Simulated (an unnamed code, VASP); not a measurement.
# One calculation of CuAs, two programs

INCAR

```
SYSTEM = CuAs
PREC = Accurate ; ENCUT = 520
EDIFF = 1E-7 ; ISMEAR = 0
SIGMA = 0.15 ; LREAL = .False.
LASPH = .True. ; NELM = 100
ALGO = Normal ; ISIF = 2
LWAVE = .False. ; LCHARG = .True.
LELF = .True. ; LVHAR = .True.
NBANDS = 24
```

Contents of KPOINTS:

```
regular mesh
0
Gamma
  15 15 10
  0 0 0
```

File POSCAR:

```
CuAs
1.0
    3.7796846230      0.0000000000      0.0000000000
   -1.8898423115      3.2733029018      0.0000000000
    0.0000000000      0.0000000000      4.8580437534
Cu As
2 2
Direct
    0.0000000000      0.0000000000      0.5000000000
    0.0000000000      0.0000000000      0.0000000000
    0.6666666667      0.3333333333      0.7500000000
    0.3333333333      0.6666666667      0.2500000000
```

Input for the unnamed code:

```yaml
crystal:
  lattice:
    - [3.779684623, 0.0, 0.0]
    - [-1.8898423115, 3.2733029018, 0.0]
    - [0.0, 0.0, 4.8580437534]
  atoms:
    - { symbol: Cu, position: [0.0, 0.0, 0.5] }
    - { symbol: Cu, position: [0.0, 0.0, 0.0] }
    - { symbol: As, position: [0.6666666667, 0.3333333333, 0.75] }
    - { symbol: As, position: [0.3333333333, 0.6666666667, 0.25] }
basis:
  ecutwfc: 520.0
kpoints:
  mp_grid: { grid: [15, 15, 10] }
hamiltonian:
  xc: lda
scf:
  occupations: { method: gaussian, width: 0.15 }
output:
  forces: true
  stress: true
  eigenvalues: true
```

Alike in both runs: task single point; functional LDA; k mesh 15 × 15 × 10; occupations gaussian, width 0.15 eV; no spin polarisation.

|  | VASP | unnamed code |
| --- | --- | --- |
| version | VASP 6.6.1 | unnamed code |
| potentials or method | VASP PAW LDA potentials, release 64 (Cu, As) | scalar-relativistic, plane waves, PAW |
| plane-wave cutoff (eV) | 520 | 520 |
| valence electrons in the cell | 32 | 68 |

```csv
,VASP,unnamed code,unnamed code less VASP
gap on the k mesh at the Fermi level (eV),none,none,-
pressure (GPa),0.6,0.0,-0.54
"traceless stress, the component that is largest in VASP (GPa)",-0.11,-0.14,-0.033
```

LDA's correlation is that of Perdew and Zunger in VASP and of Perdew and Wang (1992) in the unnamed code. A gap of «none» marks a metal or a gap that the smearing closes. VASP's potentials hold 32 valence electrons a cell and the unnamed code's 68, so a difference there can come from the potentials and not from the codes.

Run times:

|  | unnamed code | VASP |
| --- | --- | --- |
| wall time | 16 s | not given |
| run on | 2 threads | 1 core |
| processor | Arm Neoverse V1 | Intel Xeon 6975P-C (Granite Rapids) |
| launch command | `dft run input.yaml --threads 2 --pin off --max-ram 4096MiB --backend cpu --events-out ev --progress --plain --runs-dir out` | `mpirun -np 1 vasp_std > vasp.out` |

Each time is that of a single run on a host shared with other jobs, which can slow it. A time includes anything else that the run computed. The unnamed code was a development build. These times show the scale of the cost.
